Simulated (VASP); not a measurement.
# MnS (Fm-3m) in VASP: single point with PBE+U

Aim: the single point of MnS with PBE+U.

All numbers are computed with VASP 6.6.1; they aren't measurements. Logs are shortened: lines on timing, memory, paths and dates and some standing lists are left out, and cuts for length are marked.

### Step 1. The cell of the first run

It takes space group Fm-3m (No. 225, cubic). The conventional cell has a = 5.209 Å, b = 5.209 Å, c = 5.209 Å, α = 90.00°, β = 90.00°, γ = 90.00°. Within 3.4 Å of Mn (site symmetry m-3m) lie 6 S at 2.60 Å. Within 3.4 Å of S (site symmetry m-3m) lie 6 Mn at 2.60 Å.

### Step 2. Single point, PBE+U

The input, INCAR:

```
ALGO = Normal
EDIFF = 1E-6
ENCUT = 680
GGA = PE
GGA_COMPAT = False
ISIF = 2
ISMEAR = -1
LASPH = True
LCHARG = False
LDAU = True
LDAUJ = 0 0
LDAUL = 2 -1
LDAUPRINT = 1
LDAUTYPE = 2
LDAUU = 4 0
LMAXMIX = 4
LREAL = False
LWAVE = False
NBANDS = 29
NELM = 200
PREC = Accurate
SIGMA = 0.05
```

The input, KPOINTS:

```
k-points
0
Gamma
  4 8 8
```

The input, POSCAR:

```
MnS
1.0
    0.0000000000      5.2090000000      5.2090000000
    2.6045000000      0.0000000000      2.6045000000
    2.6045000000      2.6045000000      0.0000000000
Mn S
2 2
Direct
    0.0000000000      0.0000000000      0.0000000000
    0.5000000000      0.0000000000      0.0000000000
    0.2500000000      0.5000000000      0.5000000000
    0.7500000000      0.5000000000      0.5000000000
```

Potentials or basis: VASP PAW PBE potentials, release 64 (Mn_sv, S).

Started as:

```
$ cat potpaw_PBE.64/Mn_sv/POTCAR potpaw_PBE.64/S/POTCAR > POTCAR
$ mpirun -np 1 vasp_std > vasp.out
```

OUTCAR:

```text
EDIFF = 1E-6
   ENCUT = 680
   GGA = PE
   ISIF = 2
   ISMEAR = -1
   LASPH = True
   LREAL = False
   NELM = 200
   PREC = Accurate

 ion  position               nearest neighbor table
   1  0.000  0.000  0.000-   4 2.60   3 2.60   4 2.60   3 2.60   4 2.60   3 2.60
   2  0.500  0.000  0.000-   3 2.60   3 2.60   4 2.60   3 2.60   4 2.60   4 2.60
   3  0.250  0.500  0.500-   1 2.60   1 2.60   2 2.60   1 2.60   2 2.60   2 2.60
   4  0.750  0.500  0.500-   2 2.60   1 2.60   2 2.60   1 2.60   2 2.60   1 2.60

  LATTYP: Found a trigonal (rhomboedric) cell.
 ALAT       =     6.3796960351
 COS(alpha) =     0.8333333333

  Lattice vectors:

 A1 = (   2.6045000000,  -2.6045000000,  -5.2090000000)
 A2 = (   5.2090000000,  -2.6045000000,  -2.6045000000)
 A3 = (   2.6045000000,  -5.2090000000,  -2.6045000000)

Analysis of symmetry for initial positions (statically):
=====================================================================
 Subroutine PRICEL returns following result:

  LATTYP: Found a face centered cubic cell.
 ALAT       =     5.2090000000

  Lattice vectors:

 A1 = (   0.0000000000,   2.6045000000,   2.6045000000)
 A2 = (   2.6045000000,   0.0000000000,   2.6045000000)
 A3 = (   2.6045000000,   2.6045000000,   0.0000000000)

   2 primitive cells build up your supercell.

 Routine SETGRP: Setting up the symmetry group for a
 trigonal (rhombohedral) supercell.

 Subroutine GETGRP returns: Found 12 space group operations
 (whereof 12 operations were pure point group operations)
 out of a pool of 12 trial point group operations.

The static configuration has the point symmetry D_3d.

Analysis of symmetry for dynamics (positions and initial velocities):
=====================================================================
 Subroutine PRICEL returns following result:

  LATTYP: Found a face centered cubic cell.
 ALAT       =     5.2090000000

  Lattice vectors:

 A1 = (   0.0000000000,   2.6045000000,   2.6045000000)
 A2 = (   2.6045000000,   0.0000000000,   2.6045000000)
 A3 = (   2.6045000000,   2.6045000000,   0.0000000000)

   2 primitive cells build up your supercell.

 Routine SETGRP: Setting up the symmetry group for a
 trigonal (rhombohedral) supercell.

 Subroutine GETGRP returns: Found 12 space group operations
 (whereof 12 operations were pure point group operations)
 out of a pool of 12 trial point group operations.

The dynamic configuration has the point symmetry D_3d.

 Subroutine INISYM returns: Found 12 space group operations
 (whereof 12 operations are pure point group operations),
 and found     2 'primitive' translations

----------------------------------------------------------------------------------------

                                     Primitive cell

  volume of cell :      35.3348

  direct lattice vectors                    reciprocal lattice vectors
     0.000000000  2.604500000  2.604500000    -0.191975427  0.191975427  0.191975427
     2.604500000  0.000000000  2.604500000     0.191975427 -0.191975427  0.191975427
     2.604500000  2.604500000  0.000000000     0.191975427  0.191975427 -0.191975427

  length of vectors
     3.683319223  3.683319223  3.683319223     0.332511194  0.332511194  0.332511194

  position of ions in fractional coordinates (direct lattice)
     0.000000000  0.000000000  0.000000000
     0.500000000  0.500000000  0.500000000

  ion indices of the primitive-cell ions
   primitive index   ion index
                 1           1
                 2           3
[... 80 lines left out ...]
   NGXF,Y,Z  is equivalent  to a cutoff of  28.89, 28.89, 28.89 a.u.
 SYSTEM =  unknown system
   PREC   = accura    normal or accurate (medium, high low for compatibility)
   ISTART =      0    job   : 0-new  1-cont  2-samecut
   ICHARG =      2    charge: 1-file 2-atom 10-const
   ISPIN  =      1    spin polarized calculation?
   LNONCOLLINEAR =      F non collinear calculations
   LSORBIT =      F    spin-orbit coupling
   LASPH  =      T    aspherical Exc in radial PAW
   ENCUT  =  680.0 eV  49.98 Ry    7.07 a.u.  15.66  7.83  7.83*2*pi/ulx,y,z
   NELM   =    200;   NELMIN=  2; NELMDL= -5     # of ELM steps
   EDIFF  = 0.1E-05   stopping-criterion for ELM
   LREAL  =      F    real-space projection
   EDIFFG = 0.1E-04   stopping-criterion for IOM
   NSW    =      0    number of steps for IOM
   IBRION =     -1    ionic relax: 0-MD 1-quasi-New 2-CG
   NFREE  =      0    steps in history (QN), initial steepest desc. (CG)
   ISIF   =      2    stress and relaxation
   ISYM   =      2    0-nonsym 1-usesym 2-fastsym
   POTIM  = 0.5000    time-step for ionic-motion
   TEBEG  =    0.0;   TEEND  =   0.0 temperature during run
   PSTRESS=    0.0 pullay stress
   NELECT =      42.0000    total number of electrons
   NUPDOWN=      -1.0000    fix difference up-down
   EMIN   =  10.00;   EMAX   =-10.00  energy-range for DOS
   EFERMI =   0.00;   METHOD = LEGACY
   ISMEAR =    -1;   SIGMA  =   0.05  broadening in eV -4-tet -1-fermi 0-gaus
   EFERMI_NEDOS =   21; number of points for ismear=-14 and -15
   IALGO  =     38    algorithm
   IMIX   =      4    mixing-type and parameters
     AMIX     =   0.40;   BMIX     =  1.00
     AMIX_MAG =   1.60;   BMIX_MAG =  1.00
  volume/ion in A,a.u.               =      17.67       119.23
  Fermi-wavevector in a.u.,A,eV,Ry     =   1.376407  2.601032 25.776190  1.894496
  Thomas-Fermi vector in A             =   2.501655
   LORBIT       =      0    0 simple, 1 ext, 2 COOP (PROOUT), +10 PAW based schemes
 LDA+U is selected, type is set to LDAUTYPE =  2
   angular momentum for each species LDAUL =     2   -1
   U (eV)           for each species LDAUU =   4.0  0.0
   J (eV)           for each species LDAUJ =   0.0  0.0
   GGA     = PE    functional components
   LHFCALC =     F    Hartree Fock is set to
   AEXX    =    0.0000 exact exchange contribution
   IVDW    =     0    specifies the selected vdW correction
   LEPSILON=     F    determine dielectric tensor
   LRPA    =     F    only Hartree local field effects (RPA)
 non-spin polarized calculation
  energy-cutoff  :      680.00
  volume of cell :       70.67
 maximum number of plane-waves:      2860
 NGX is ok and might be reduce to    64

atom =   1  type =  1  l = 2

 onsite density matrix

spin component  1

  0.7323  0.0000 -0.0000 -0.0000 -0.0000
  0.0000  0.7323 -0.0000  0.0000  0.0000
 -0.0000 -0.0000  0.0990  0.0000 -0.0000
 -0.0000  0.0000  0.0000  0.7323  0.0000
 -0.0000  0.0000 -0.0000  0.0000  0.0990

spin component  2

  0.7323  0.0000 -0.0000 -0.0000 -0.0000
  0.0000  0.7323 -0.0000  0.0000  0.0000
 -0.0000 -0.0000  0.0990  0.0000 -0.0000
 -0.0000  0.0000  0.0000  0.7323  0.0000
 -0.0000  0.0000 -0.0000  0.0000  0.0990

 occupancies and eigenvectors

  o =  0.0990  v =  0.0000 -0.0000  0.1413 -0.0000  0.9900  0.0000  0.0000  0.0000  0.0000  0.0000      0.0000  0.0000  0.0000  0.0000  0.0000  0.0000  0.0000  0.0000  0.0000  0.0000
  o =  0.0990  v =  0.0000  0.0000  0.0000  0.0000  0.0000  0.0000 -0.0000  0.1413 -0.0000  0.9900      0.0000  0.0000  0.0000  0.0000  0.0000  0.0000  0.0000  0.0000  0.0000  0.0000
  o =  0.0990  v =  0.0000  0.0000  0.9900 -0.0000 -0.1413  0.0000  0.0000  0.0000  0.0000  0.0000      0.0000  0.0000  0.0000  0.0000  0.0000  0.0000  0.0000  0.0000  0.0000  0.0000
  o =  0.0990  v =  0.0000  0.0000  0.0000  0.0000  0.0000  0.0000  0.0000  0.9900 -0.0000 -0.1413      0.0000  0.0000  0.0000  0.0000  0.0000  0.0000  0.0000  0.0000  0.0000  0.0000
  o =  0.7323  v =  0.0000  0.0000  0.0000  0.0000  0.0000 -0.5774  0.5774 -0.0000 -0.5774 -0.0000      0.0000  0.0000  0.0000  0.0000  0.0000  0.0000  0.0000  0.0000  0.0000  0.0000
  o =  0.7323  v = -0.5774  0.5774 -0.0000 -0.5774 -0.0000  0.0000  0.0000  0.0000  0.0000  0.0000      0.0000  0.0000  0.0000  0.0000  0.0000  0.0000  0.0000  0.0000  0.0000  0.0000
  o =  0.7323  v =  0.0000  0.0000  0.0000  0.0000  0.0000  0.0000 -0.7071  0.0000 -0.7071 -0.0000      0.0000  0.0000  0.0000  0.0000  0.0000  0.0000  0.0000  0.0000  0.0000  0.0000
  o =  0.7323  v =  0.0000 -0.7071  0.0000 -0.7071 -0.0000  0.0000  0.0000  0.0000  0.0000  0.0000      0.0000  0.0000  0.0000  0.0000  0.0000  0.0000  0.0000  0.0000  0.0000  0.0000
  o =  0.7323  v = -0.8165 -0.4082  0.0000  0.4082  0.0000  0.0000  0.0000  0.0000  0.0000  0.0000      0.0000  0.0000  0.0000  0.0000  0.0000  0.0000  0.0000  0.0000  0.0000  0.0000
  o =  0.7323  v =  0.0000  0.0000  0.0000  0.0000  0.0000 -0.8165 -0.4082  0.0000  0.4082  0.0000      0.0000  0.0000  0.0000  0.0000  0.0000  0.0000  0.0000  0.0000  0.0000  0.0000

atom =   2  type =  1  l = 2

 onsite density matrix

spin component  1

  0.7323  0.0000 -0.0000 -0.0000 -0.0000
  0.0000  0.7323 -0.0000  0.0000  0.0000
 -0.0000 -0.0000  0.0990  0.0000 -0.0000
 -0.0000  0.0000  0.0000  0.7323  0.0000
 -0.0000  0.0000 -0.0000  0.0000  0.0990

spin component  2

  0.7323  0.0000 -0.0000 -0.0000 -0.0000
  0.0000  0.7323 -0.0000  0.0000  0.0000
 -0.0000 -0.0000  0.0990  0.0000 -0.0000
 -0.0000  0.0000  0.0000  0.7323  0.0000
 -0.0000  0.0000 -0.0000  0.0000  0.0990

 occupancies and eigenvectors

  o =  0.0990  v = -0.0000 -0.0000 -0.9992  0.0000 -0.0393  0.0000  0.0000  0.0000  0.0000  0.0000      0.0000  0.0000  0.0000  0.0000  0.0000  0.0000  0.0000  0.0000  0.0000  0.0000
  o =  0.0990  v =  0.0000  0.0000  0.0000  0.0000  0.0000 -0.0000 -0.0000 -0.9992  0.0000 -0.0393      0.0000  0.0000  0.0000  0.0000  0.0000  0.0000  0.0000  0.0000  0.0000  0.0000
  o =  0.0990  v = -0.0000 -0.0000 -0.0393 -0.0000  0.9992  0.0000  0.0000  0.0000  0.0000  0.0000      0.0000  0.0000  0.0000  0.0000  0.0000  0.0000  0.0000  0.0000  0.0000  0.0000
  o =  0.0990  v =  0.0000  0.0000  0.0000  0.0000  0.0000 -0.0000 -0.0000 -0.0393 -0.0000  0.9992      0.0000  0.0000  0.0000  0.0000  0.0000  0.0000  0.0000  0.0000  0.0000  0.0000
  o =  0.7323  v =  0.0000  0.0000  0.0000  0.0000  0.0000  0.5774 -0.5774  0.0000  0.5774 -0.0000      0.0000  0.0000  0.0000  0.0000  0.0000  0.0000  0.0000  0.0000  0.0000  0.0000
  o =  0.7323  v =  0.5774 -0.5774  0.0000  0.5774 -0.0000  0.0000  0.0000  0.0000  0.0000  0.0000      0.0000  0.0000  0.0000  0.0000  0.0000  0.0000  0.0000  0.0000  0.0000  0.0000
  o =  0.7323  v =  0.0000  0.0000  0.0000  0.0000  0.0000  0.7591  0.6400 -0.0000 -0.1191  0.0000      0.0000  0.0000  0.0000  0.0000  0.0000  0.0000  0.0000  0.0000  0.0000  0.0000
  o =  0.7323  v =  0.7591  0.6400 -0.0000 -0.1191  0.0000  0.0000  0.0000  0.0000  0.0000  0.0000      0.0000  0.0000  0.0000  0.0000  0.0000  0.0000  0.0000  0.0000  0.0000  0.0000
  o =  0.7323  v = -0.3007  0.5070  0.0000  0.8078  0.0000  0.0000  0.0000  0.0000  0.0000  0.0000      0.0000  0.0000  0.0000  0.0000  0.0000  0.0000  0.0000  0.0000  0.0000  0.0000
  o =  0.7323  v =  0.0000  0.0000  0.0000  0.0000  0.0000 -0.3007  0.5070  0.0000  0.8078  0.0000      0.0000  0.0000  0.0000  0.0000  0.0000  0.0000  0.0000  0.0000  0.0000  0.0000

 number of electron      41.9999993 magnetization

 Free energy of the ion-electron system (eV)
  ---------------------------------------------------
  ext. energy  EPLUGINS =         0.00000000
  ---------------------------------------------------
  free energy    TOTEN  =       -16.64900814 eV

  energy without entropy =      -16.49413761  energy(sigma->0) =      -16.57157288

 E-fermi :   6.3683     XC(G=0): -10.7277

 val. band max:        6.3632420563   @ k =  -0.2500   0.2500   0.0000
 cond. band min:       6.3707272598   @ k =   0.2500   0.3750   0.1250
 fundamental gap:      0.0074852034
 Fermi energy:         6.3683434558

 k-point     1 :       0.0000    0.0000    0.0000
  band No.  band energies     occupation
      1     -71.9263      2.00000
      2     -71.9257      2.00000
      3     -40.7097      2.00000
      4     -40.7016      2.00000
      5     -40.7016      2.00000
      6     -40.7004      2.00000
[... 757 lines left out ...]
     28      12.7238      0.00000
     29      13.5573      0.00000

 [... further k-points ...]

------------------------ aborting loop because EDIFF is reached ----------------------------------------

  FORCE on cell =-STRESS in cart. coord.  units (eV):
  Direction    XX          YY          ZZ          XY          YZ          ZX
  --------------------------------------------------------------------------------------
  -------------------------------------------------------------------------------------
  Total       -6.9082639     -6.9082639     -6.9082639      0.0001727     -0.0001727      0.0001727
  in kB     -156.6197147   -156.6197147   -156.6197147      0.0039149     -0.0039149      0.0039149
  external PRESSURE =    -156.6197147 kB  Pullay stress =       0.0000000 kB

 VOLUME and BASIS-vectors are now :
 -----------------------------------------------------------------------------
  energy-cutoff  :      680.00
  volume of cell :       70.67
      direct lattice vectors                 reciprocal lattice vectors
     0.000000000  5.209000000  5.209000000    -0.095987714  0.095987714  0.095987714
     2.604500000  0.000000000  2.604500000     0.191975427 -0.191975427  0.191975427
     2.604500000  2.604500000  0.000000000     0.191975427  0.191975427 -0.191975427

 POSITION                                       TOTAL-FORCE (eV/Angst)
 -----------------------------------------------------------------------------------
      0.00000      0.00000      0.00000        -0.000000      0.000000      0.000000
      0.00000      2.60450      2.60450         0.000000     -0.000000     -0.000000
      2.60450      2.60450      2.60450        -0.000000      0.000000      0.000000
      2.60450      5.20900      5.20900        -0.000000      0.000000      0.000000
 -----------------------------------------------------------------------------------
    total drift:                                0.000000      0.000000      0.000000

  FREE ENERGIE OF THE ION-ELECTRON SYSTEM (eV)
  ---------------------------------------------------
  free  energy   TOTEN  =       -16.6490081448 eV

  energy  without entropy=      -16.4941376094  energy(sigma->0) =      -16.57157288
```

It took 83 s on 1 thread of Intel Xeon 6975P-C (Granite Rapids), shared host; peak memory 0.27 GiB.

What came out:

| Property | Result |
| --- | --- |
| Free energy | -16.6490 eV |
| Pressure | -15.7 GPa |
| Band gap on the k mesh | zero (bands 21 and 22 overlap by 0.43 eV) |

Eigenvalues of the final occupation matrices:
| site | spin | trace | eigenvalues |
| --- | --- | --- | --- |
| site 1 d | 1 | 2.39 | 0.10 0.10 0.73 0.73 0.73 |
| site 1 d | 2 | 2.39 | 0.10 0.10 0.73 0.73 0.73 |
| site 2 d | 1 | 2.39 | 0.10 0.10 0.73 0.73 0.73 |
| site 2 d | 2 | 2.39 | 0.10 0.10 0.73 0.73 0.73 |

Caveat: the cell stands under tension; the run has no spin polarisation; U without spin polarisation on a metal has little footing.
